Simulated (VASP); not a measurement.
# CaO (Pm-3m) in VASP: further runs, part 2 of 3

VASP 6.6.1.

**4. Single point, r2SCAN+rVV10**

Input file POSCAR:

```
CaO
1.0
    2.8922195955      0.0000000000      0.0000000000
    0.0000000000      2.8922195955      0.0000000000
    0.0000000000      0.0000000000      2.8922195955
Ca O
1 1
Direct
    0.0000000000      0.0000000000      0.0000000000
    0.5000000000      0.5000000000      0.5000000000
```

Input file INCAR.step1:

```
  PREC = Accurate
  ENCUT = 660
  ISMEAR = -1
  SIGMA = 0.03
  LREAL = False
  LASPH = True
  NELM = 120
  NBANDS = 15
  GGA = PE
  ALGO = Normal
  EDIFF = 1E-5
  LWAVE = True
  LCHARG = False
  GGA_COMPAT = False
```

Input file INCAR.step2:

```
  PREC = Accurate
  ENCUT = 660
  EDIFF = 1E-6
  ISMEAR = -1
  SIGMA = 0.03
  LREAL = False
  LASPH = True
  NELM = 120
  ALGO = Normal
  ISIF = 2
  LWAVE = False
  LCHARG = True
  METAGGA = R2SCAN
  LMIXTAU = True
  LUSE_VDW = True
  IVDW_NL = 2
  BPARAM = 11.95
  CPARAM = 0.0093
  LELF = True
  LVHAR = True
  NBANDS = 15
  ISTART = 1
  GGA_COMPAT = False
```

Input file KPOINTS:

```
Automatic mesh
0
Gamma
  8 8 8
```

Potentials or basis: VASP PAW PBE potentials, release 64 (Ca_sv, O).

Run with:

```console
> cat potpaw_PBE.64/Ca_sv/POTCAR potpaw_PBE.64/O/POTCAR > POTCAR
> cp INCAR.step1 INCAR
> mpirun -np 1 vasp_std > vasp.out
> cp INCAR.step2 INCAR
> mpirun -np 1 vasp_std > vasp.out
```

OUTCAR:

```text
PREC = Accurate
   ENCUT = 660
   EDIFF = 1E-6
   ISMEAR = -1
   LREAL = False
   LASPH = True
   NELM = 120
   ISIF = 2
   METAGGA = R2SCAN
   IVDW_NL = 2
   BPARAM = 11.95
   ISTART = 1

 ion  position               nearest neighbor table
   1  0.000  0.000  0.000-   2 2.50   2 2.50   2 2.50   2 2.50   2 2.50   2 2.50   2 2.50   2 2.50

   2  0.500  0.500  0.500-   1 2.50   1 2.50   1 2.50   1 2.50   1 2.50   1 2.50   1 2.50   1 2.50

  LATTYP: Found a simple cubic cell.
 ALAT       =     2.8922195955

  Lattice vectors:

 A1 = (   2.8922195955,   0.0000000000,   0.0000000000)
 A2 = (   0.0000000000,   2.8922195955,   0.0000000000)
 A3 = (   0.0000000000,   0.0000000000,   2.8922195955)

Analysis of symmetry for initial positions (statically):
=====================================================================
 Subroutine PRICEL returns:
 Original cell was already a primitive cell.

 Routine SETGRP: Setting up the symmetry group for a
 simple cubic supercell.

 Subroutine GETGRP returns: Found 48 space group operations
 (whereof 48 operations were pure point group operations)
 out of a pool of 48 trial point group operations.

The static configuration has the point symmetry O_h .

Analysis of symmetry for dynamics (positions and initial velocities):
=====================================================================
 Subroutine PRICEL returns:
 Original cell was already a primitive cell.

 Routine SETGRP: Setting up the symmetry group for a
 simple cubic supercell.

 Subroutine GETGRP returns: Found 48 space group operations
 (whereof 48 operations were pure point group operations)
 out of a pool of 48 trial point group operations.

The dynamic configuration has the point symmetry O_h .

 Subroutine INISYM returns: Found 48 space group operations
 (whereof 48 operations are pure point group operations),
 and found     1 'primitive' translations

----------------------------------------------------------------------------------------

                                     Primitive cell

  volume of cell :      24.1932

  direct lattice vectors                    reciprocal lattice vectors
     2.892219595  0.000000000  0.000000000     0.345755212  0.000000000  0.000000000
     0.000000000  2.892219595  0.000000000     0.000000000  0.345755212  0.000000000
     0.000000000  0.000000000  2.892219595     0.000000000  0.000000000  0.345755212

  length of vectors
     2.892219595  2.892219595  2.892219595     0.345755212  0.345755212  0.345755212

  position of ions in fractional coordinates (direct lattice)
     0.000000000  0.000000000  0.000000000
     0.500000000  0.500000000  0.500000000

  ion indices of the primitive-cell ions
   primitive index   ion index
                 1           1
                 2           2

----------------------------------------------------------------------------------------

 KPOINTS: Automatic mesh

Automatic generation of k-mesh.
 Grid dimensions read from file:
 generate k-points for:    8    8    8

 Generating k-lattice:

[... 23 lines left out ...]
  0.125000  0.125000  0.000000     12.000000
[... 16 lines left out ...]
  0.375000  0.375000  0.125000     24.000000
  0.500000  0.375000  0.125000     24.000000
 [... further k-points ...]
   k-points           NKPTS =     35   k-points in BZ     NKDIM =     35   number of bands    NBANDS=     15
   number of dos      NEDOS =    301   number of ions     NIONS =      2
   total plane-waves  NPLWV =  13824
   dimension x,y,z NGX =    24 NGY =   24 NGZ =   24
   dimension x,y,z NGXF=    48 NGYF=   48 NGZF=   48
   ions per type =               1   1
   NGX,Y,Z   is equivalent  to a cutoff of  13.80, 13.80, 13.80 a.u.
   NGXF,Y,Z  is equivalent  to a cutoff of  27.59, 27.59, 27.59 a.u.
 SYSTEM =  unknown system
   PREC   = accura    normal or accurate (medium, high low for compatibility)
   ISTART =      1    job   : 0-new  1-cont  2-samecut
   ICHARG =      0    charge: 1-file 2-atom 10-const
   ISPIN  =      1    spin polarized calculation?
   LNONCOLLINEAR =      F non collinear calculations
   LSORBIT =      F    spin-orbit coupling
   LASPH  =      T    aspherical Exc in radial PAW
   ENCUT  =  660.0 eV  48.51 Ry    6.96 a.u.   6.06  6.06  6.06*2*pi/ulx,y,z
   NELM   =    120;   NELMIN=  2; NELMDL=  0     # of ELM steps
   EDIFF  = 0.1E-05   stopping-criterion for ELM
   LREAL  =      F    real-space projection
   EDIFFG = 0.1E-04   stopping-criterion for IOM
   NSW    =      0    number of steps for IOM
   IBRION =     -1    ionic relax: 0-MD 1-quasi-New 2-CG
   NFREE  =      0    steps in history (QN), initial steepest desc. (CG)
   ISIF   =      2    stress and relaxation
   ISYM   =      2    0-nonsym 1-usesym 2-fastsym
   POTIM  = 0.5000    time-step for ionic-motion
   TEBEG  =    0.0;   TEEND  =   0.0 temperature during run
   PSTRESS=    0.0 pullay stress
   NELECT =      16.0000    total number of electrons
   NUPDOWN=      -1.0000    fix difference up-down
   EMIN   =  10.00;   EMAX   =-10.00  energy-range for DOS
   EFERMI =   0.00;   METHOD = LEGACY
   ISMEAR =    -1;   SIGMA  =   0.03  broadening in eV -4-tet -1-fermi 0-gaus
   EFERMI_NEDOS =   21; number of points for ismear=-14 and -15
   IALGO  =     38    algorithm
   IMIX   =      4    mixing-type and parameters
     AMIX     =   0.40;   BMIX     =  1.00
     AMIX_MAG =   1.60;   BMIX_MAG =  1.00
  volume/ion in A,a.u.               =      12.10        81.63
  Fermi-wavevector in a.u.,A,eV,Ry     =   1.426320  2.695353 27.679529  2.034388
  Thomas-Fermi vector in A             =   2.546609
   LORBIT       =      0    0 simple, 1 ext, 2 COOP (PROOUT), +10 PAW based schemes
   METAGGA = R2SCAN    functional components
   LHFCALC =     F    Hartree Fock is set to
   AEXX    =    0.0000 exact exchange contribution
   IVDW_NL    =     2    kernel type
   BPARAM     =11.9500
   IVDW    =     0    specifies the selected vdW correction
   LEPSILON=     F    determine dielectric tensor
   LRPA    =     F    only Hartree local field effects (RPA)
 non-spin polarized calculation
  energy-cutoff  :      660.00
  volume of cell :       24.19
 maximum number of plane-waves:       952
   NGX = 13   NGY = 13   NGZ = 13

 number of electron      15.9999999 magnetization

 Free energy of the ion-electron system (eV)
  ---------------------------------------------------
  ext. energy  EPLUGINS =         0.00000000
  ---------------------------------------------------
  free energy    TOTEN  =       -18.12291412 eV

  energy without entropy =      -18.12291412  energy(sigma->0) =      -18.12291412

 E-fermi :   4.5413     XC(G=0): -12.0093

 val. band max:        3.9665611803   @ k =   0.5000   0.5000   0.0000
 cond. band min:       7.2244295333   @ k =   0.0000   0.0000   0.0000
 fundamental gap:      3.2578683529
 Fermi energy:         4.5412674891

 k-point     1 :       0.0000    0.0000    0.0000
  band No.  band energies     occupation
      1     -36.7843      2.00000
      2     -16.3418      2.00000
      3     -16.3418      2.00000
      4     -16.3418      2.00000
      5     -13.4789      2.00000
      6       3.6643      2.00000
      7       3.6643      2.00000
      8       3.6643      2.00000
      9       7.2244      0.00000
     10       7.2244      0.00000
     11      10.1666      0.00000
     12      13.1214      0.00000
     13      13.1214      0.00000
     14      13.1214      0.00000
[... 401 lines left out ...]
      2     -17.3883      2.00000
      3     -17.1408      2.00000
      4     -16.2762      2.00000
      5     -12.6369      2.00000
      6       1.4114      2.00000
      7       1.7387      2.00000
      8       3.2610      2.00000
      9       9.2051      0.00000
     10      10.1331      0.00000
     11      11.5383      0.00000
     12      11.7155      0.00000
     13      13.7737      0.00000
     14      18.7522      0.00000
     15      18.9686      0.00000

 [... further k-points ...]

------------------------ aborting loop because EDIFF is reached ----------------------------------------

  FORCE on cell =-STRESS in cart. coord.  units (eV):
  Direction    XX          YY          ZZ          XY          YZ          ZX
  --------------------------------------------------------------------------------------
  -------------------------------------------------------------------------------------
  Total        0.1532337      0.1532337      0.1532337      0.0000000      0.0000000      0.0000000
  in kB       10.1477801     10.1477801     10.1477801      0.0000000      0.0000000      0.0000000
  external PRESSURE =      10.1477801 kB  Pullay stress =       0.0000000 kB

 VOLUME and BASIS-vectors are now :
 -----------------------------------------------------------------------------
  energy-cutoff  :      660.00
  volume of cell :       24.19
      direct lattice vectors                 reciprocal lattice vectors
     2.892219595  0.000000000  0.000000000     0.345755212  0.000000000  0.000000000
     0.000000000  2.892219595  0.000000000     0.000000000  0.345755212  0.000000000
     0.000000000  0.000000000  2.892219595     0.000000000  0.000000000  0.345755212

 POSITION                                       TOTAL-FORCE (eV/Angst)
 -----------------------------------------------------------------------------------
      0.00000      0.00000      0.00000         0.000000      0.000000      0.000000
      1.44611      1.44611      1.44611         0.000000      0.000000      0.000000
 -----------------------------------------------------------------------------------
    total drift:                                0.000000      0.000000     -0.000000

  FREE ENERGIE OF THE ION-ELECTRON SYSTEM (eV)
  ---------------------------------------------------
  free  energy   TOTEN  =       -18.1229141177 eV

  energy  without entropy=      -18.1229141176  energy(sigma->0) =      -18.12291412
```

It took 51 s on 1 thread of Intel Xeon Platinum 8259CL at 2.50GHz (Skylake/Cascade Lake), shared host; peak memory 0.23 GiB.

Results:

| Item | Value |
| --- | --- |
| Free energy | -18.1229 eV |
| Pressure | 1.0 GPa |
| Band gap on the k mesh | 3.26 eV (least direct gap 3.56 eV) |

Levels at points of the mesh, in eV from the valence-band top:
| k point | band 4 | band 5 | band 6 | band 7 | band 8 | band 9 | band 10 | band 11 | band 12 | band 13 |
| --- | --- | --- | --- | --- | --- | --- | --- | --- | --- | --- |
| (0.00, 0.00, 0.00) | -20.31 | -17.45 | -0.30 | -0.30 | -0.30 | 3.26 | 3.26 | 6.20 | 9.15 | 9.15 |
| (0.50, 0.00, 0.00) | -20.18 | -16.14 | -3.84 | -0.81 | -0.81 | 4.28 | 7.89 | 8.89 | 8.89 | 9.47 |
| (0.50, 0.50, 0.00) | -20.07 | -16.76 | -2.17 | -2.17 | 0.00 | 4.49 | 5.39 | 7.24 | 7.24 | 10.60 |
| (0.50, 0.50, 0.50) | -21.06 | -16.22 | -3.52 | -3.52 | -3.52 | 8.71 | 8.71 | 8.71 | 10.73 | 10.73 |

Caveat: the PAW data sets were made with another functional, which shifts forces and pressure a little.

**5. Relaxation of cell and atoms, PBEsol**

This run uses another cell than the first one, of 13.89 Å³/atom.

Input file INCAR:

```
SYSTEM = CaO
  PREC = Accurate
  ENCUT = 600
  EDIFF = 1E-7
  ISMEAR = -1
  SIGMA = 0.03
  LREAL = .FALSE.
  LASPH = .TRUE.
  NELM = 120
  ALGO = Normal
  ISIF = 3
  LWAVE = .FALSE.
  LCHARG = .FALSE.
  GGA = PS
  IBRION = 2
  NSW = 100
  EDIFFG = -0.01
  GGA_COMPAT = .FALSE.
  NELMIN = 4
```

Input file KPOINTS:

```
regular mesh
0
G
  8 8 8
  0 0 0
```

Input file POSCAR:

```
CaO
1.0
    3.0282904200      0.0000000000      0.0000000000
    0.0000000000      3.0282904200      0.0000000000
    0.0000000000      0.0000000000      3.0282904200
Ca O
1 1
Direct
    0.0000000000      0.0000000000      0.0000000000
    0.5000000000      0.5000000000      0.5000000000
```

Potentials or basis: VASP PAW PBE potentials, release 64 (Ca_sv, O).

Run with:

```console
> cat potpaw_PBE.64/Ca_sv/POTCAR potpaw_PBE.64/O/POTCAR > POTCAR
> mpirun -np 1 vasp_std > vasp.out
```

OUTCAR:

```text
SYSTEM = CaO
   PREC = Accurate
   ENCUT = 600
   EDIFF = 1E-7
   ISMEAR = -1
   LREAL = .FALSE.
   LASPH = .TRUE.
   NELM = 120
   ISIF = 3
   GGA = PS
   IBRION = 2
   NSW = 100
   EDIFFG = -0.01
   NELMIN = 4

 ion  position               nearest neighbor table
   1  0.000  0.000  0.000-
   2  0.500  0.500  0.500-

  LATTYP: Found a simple cubic cell.
 ALAT       =     3.0282904200

  Lattice vectors:

 A1 = (   3.0282904200,   0.0000000000,   0.0000000000)
 A2 = (   0.0000000000,   3.0282904200,   0.0000000000)
 A3 = (   0.0000000000,   0.0000000000,   3.0282904200)

Analysis of symmetry for initial positions (statically):
=====================================================================
 Subroutine PRICEL returns:
 Original cell was already a primitive cell.

 Routine SETGRP: Setting up the symmetry group for a
 simple cubic supercell.

 Subroutine GETGRP returns: Found 48 space group operations
 (whereof 48 operations were pure point group operations)
 out of a pool of 48 trial point group operations.

The static configuration has the point symmetry O_h .

Analysis of symmetry for dynamics (positions and initial velocities):
=====================================================================
 Subroutine PRICEL returns:
 Original cell was already a primitive cell.

 Routine SETGRP: Setting up the symmetry group for a
 simple cubic supercell.

 Subroutine GETGRP returns: Found 48 space group operations
 (whereof 48 operations were pure point group operations)
 out of a pool of 48 trial point group operations.

The dynamic configuration has the point symmetry O_h .

 Subroutine INISYM returns: Found 48 space group operations
 (whereof 48 operations are pure point group operations),
 and found     1 'primitive' translations

----------------------------------------------------------------------------------------

                                     Primitive cell

  volume of cell :      27.7711
[... 128 lines left out ...]

 number of electron      16.0000002 magnetization

 Free energy of the ion-electron system (eV)
  ---------------------------------------------------
  ext. energy  EPLUGINS =         0.00000000
  ---------------------------------------------------
  free energy    TOTEN  =       -12.34758591 eV

  energy without entropy =      -12.34758591  energy(sigma->0) =      -12.34758591

------------------------ aborting loop because EDIFF is reached ----------------------------------------

  FORCE on cell =-STRESS in cart. coord.  units (eV):
  Direction    XX          YY          ZZ          XY          YZ          ZX
  --------------------------------------------------------------------------------------
  -------------------------------------------------------------------------------------
  Total       -2.0892787     -2.0892787     -2.0892787      0.0000000     -0.0000000      0.0000000
  in kB     -120.5353360   -120.5353360   -120.5353360      0.0000000     -0.0000000      0.0000000
  external PRESSURE =    -120.5353360 kB  Pullay stress =       0.0000000 kB
[... 59 lines left out ...]
--------------------------------------- Ionic step        3  -------------------------------------------

 number of electron      15.9999999 magnetization

 Free energy of the ion-electron system (eV)
  ---------------------------------------------------
  ext. energy  EPLUGINS =         0.00000000
  ---------------------------------------------------
  free energy    TOTEN  =       -12.49886101 eV

  energy without entropy =      -12.49886101  energy(sigma->0) =      -12.49886101

 E-fermi :   4.8359     XC(G=0): -11.5774

 val. band max:        4.1087744751   @ k =   0.5000   0.5000   0.0000
 cond. band min:       6.7888675221   @ k =   0.0000   0.0000   0.0000
 fundamental gap:      2.6800930471
 Fermi energy:         4.8359158297

 k-point     1 :       0.0000    0.0000    0.0000
  band No.  band energies     occupation
      1     -34.9086      2.00000
      2     -15.4030      2.00000
      3     -15.4030      2.00000
      4     -15.4030      2.00000
      5     -12.2961      2.00000
      6       3.8027      2.00000
      7       3.8027      2.00000
      8       3.8027      2.00000
      9       6.7889      0.00000
     10       6.7889      0.00000
     11       9.3198      0.00000
     12      12.6762      0.00000
[... 331 lines left out ...]
 k-point    24 :       0.5000    0.3750    0.1250
  band No.  band energies     occupation
      1     -34.5615      2.00000
      2     -16.4719      2.00000
      3     -16.2274      2.00000
      4     -15.3367      2.00000
      5     -11.4310      2.00000
      6       1.5511      2.00000
      7       1.8822      2.00000
      8       3.3889      2.00000
      9       8.7079      0.00000
     10       9.6503      0.00000
     11      11.0656      0.00000
     12      11.2383      0.00000

 [... further k-points ...]

------------------------ aborting loop because EDIFF is reached ----------------------------------------

  FORCE on cell =-STRESS in cart. coord.  units (eV):
  Direction    XX          YY          ZZ          XY          YZ          ZX
  --------------------------------------------------------------------------------------
  -------------------------------------------------------------------------------------
  Total        0.0056096      0.0056096      0.0056096      0.0000000      0.0000000      0.0000000
  in kB        0.3712814      0.3712814      0.3712814      0.0000000      0.0000000      0.0000000
  external PRESSURE =       0.3712814 kB  Pullay stress =       0.0000000 kB
[... 17 lines left out ...]
  FREE ENERGIE OF THE ION-ELECTRON SYSTEM (eV)
  ---------------------------------------------------
  free  energy   TOTEN  =       -12.4988610134 eV

  energy  without entropy=      -12.4988610134  energy(sigma->0) =      -12.49886101

 reached required accuracy - stopping structural energy minimisation
```

OSZICAR:

```text
N       E                     dE             d eps       ncg     rms          rms(c)
DAV:   1     0.139266855257E+03    0.13927E+03   -0.94949E+03   840   0.152E+03
DAV:   2    -0.622849083620E+01   -0.14550E+03   -0.13910E+03   952   0.356E+02
DAV:   3    -0.134968430706E+02   -0.72684E+01   -0.72078E+01  1068   0.799E+01
[... 30 lines left out ...]
DAV:   6    -0.124988633890E+02   -0.20431E-03   -0.36956E-04  1360   0.120E-01    0.146E-02
DAV:   7    -0.124988612679E+02    0.21211E-05   -0.50878E-06   956   0.305E-02    0.264E-03
DAV:   8    -0.124988607151E+02    0.55280E-06   -0.50879E-07  1172   0.636E-03    0.114E-03
DAV:   9    -0.124988610224E+02   -0.30736E-06   -0.68567E-08   684   0.254E-03    0.195E-04
DAV:  10    -0.124988610134E+02    0.89876E-08   -0.17954E-08   452   0.126E-03
   3 F= -.12498861E+02 E0= -.12498861E+02  d E =-.151275E+00
```

Wall time 21 s (1 thread of Intel Xeon Platinum 8259CL at 2.50GHz (Skylake/Cascade Lake), shared host); peak memory 0.15 GiB.

Results:

* Free energy: -12.4989 eV
* Relaxed volume: 12.10 Å³/atom
* Relaxed cell: a = 2.893 Å, b = 2.893 Å, c = 2.893 Å, α = 90.00°, β = 90.00°, γ = 90.00°
* Space group after relaxing (to 0.1 Å): Pm-3m (No. 221)
* Energy gained by relaxing: 75.6 meV/atom
* Ionic steps: 3
* Pressure after relaxing: 0.0 GPa
* Band gap on the k mesh: 2.68 eV (least direct gap 2.99 eV)

The path:
| step | energy change (eV) | largest force (eV/Å) | pressure (GPa) | volume (Å³) |
| --- | --- | --- | --- | --- |
| 1 | 0.0000 | 0.0000 | -12.05 | 27.77 |
| 2 | -0.1483 | 0.0000 | 2.24 | 23.78 |
| 3 | -0.1513 | 0.0000 | 0.04 | 24.21 |

Final structure:
```cif
data_structure
_symmetry_space_group_name_H-M 'P 1'
_symmetry_Int_Tables_number 1
_cell_length_a 2.8928
_cell_length_b 2.8928
_cell_length_c 2.8928
_cell_angle_alpha 90.000
_cell_angle_beta 90.000
_cell_angle_gamma 90.000
_cell_volume 24.21
loop_
_atom_site_label
_atom_site_type_symbol
_atom_site_fract_x
_atom_site_fract_y
_atom_site_fract_z
_atom_site_occupancy
Ca1 Ca 0.00000 0.00000 0.00000 1
O1 O 0.50000 0.50000 0.50000 1
```

Levels at points of the mesh, in eV from the valence-band top:
```csv
k point,band 4,band 5,band 6,band 7,band 8,band 9,band 10,band 11,band 12
"(0.00, 0.00, 0.00)",-19.51,-16.40,-0.31,-0.31,-0.31,2.68,2.68,5.21,8.57
"(0.50, 0.00, 0.00)",-19.38,-15.11,-3.91,-0.83,-0.83,3.72,7.25,8.26,8.26
"(0.50, 0.50, 0.00)",-19.27,-15.69,-2.15,-2.15,0.00,3.84,4.75,6.63,6.63
"(0.50, 0.50, 0.50)",-20.29,-15.13,-3.53,-3.53,-3.53,8.05,8.05,8.05,10.17
```

Caveat: the PAW data sets were made with another functional, which shifts forces and pressure a little. A k mesh can miss the band edges.

(Part 2 of 3 ends here.)
